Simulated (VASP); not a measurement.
Here is a VASP 6.6.1 calculation.

The input INCAR:

```
PREC = Accurate
ENCUT = 600
EDIFF = 1E-7
ISMEAR = 0
SIGMA = 0.1
LREAL = False
LASPH = True
NELM = 60
ALGO = Normal
ISIF = 3
LWAVE = False
LCHARG = False
GGA = PE
IBRION = 2
NSW = 90
EDIFFG = -0.04
```

KPOINTS

```
Automatic mesh
0
Gamma
  4 4 6
```

POSCAR

```
CaScB2
1.0
    4.5005291500      0.0000000000      0.0000000000
    0.0000000000      4.5005291500      0.0000000000
    0.0000000000      0.0000000000      3.1823546800
Ca Sc B
1 1 2
Direct
    0.5000000000      0.5000000000      0.5000000000
    0.0000000000      0.0000000000      0.5000000000
    0.0000000000      0.5000000000      0.0000000000
    0.5000000000      0.0000000000      0.0000000000
```

Potentials or basis: VASP PAW PBE potentials, release 64 (Ca_sv, Sc_sv, B).

Command:

```console
$ cat potpaw_PBE.64/Ca_sv/POTCAR potpaw_PBE.64/Sc_sv/POTCAR potpaw_PBE.64/B/POTCAR > POTCAR
$ mpirun -np 1 vasp_std > vasp.out
```

Problem. Predict the band gap on the k mesh.

Solution. Zero (an odd number of electrons rules out a gap without spin polarisation).

Problem. What does it give for the space group after relaxing (to 0.1 Å)?

Solution. P4/mmm (No. 123).

Problem. Estimate the relaxed volume.

Solution. 14.98 Å³/atom.

Problem. Estimate the relaxed cell.

Solution. a = 4.390 Å, b = 4.390 Å, c = 3.110 Å, α = 90.00°, β = 90.00°, γ = 90.00°.

Step by step:
```csv
step,energy change (eV),largest force (eV/Å),pressure (GPa),volume (Å³)
1,0.0000,0.0000,-5.46,64.46
2,-0.0839,0.0000,0.59,59.47
3,-0.0846,0.0000,0.02,59.85
4,-0.0846,0.0000,-0.11,59.94
```

Caveat: an odd number of electrons without spin polarisation forces a metal; a magnetic or distorted state may lie lower.

Timing: the PBE cell relaxation behind this (4 atoms in its input) took 1.9 min of wall time on one MPI rank of AMD EPYC 7R13 (Zen 3). The host was shared, so the time is rough.
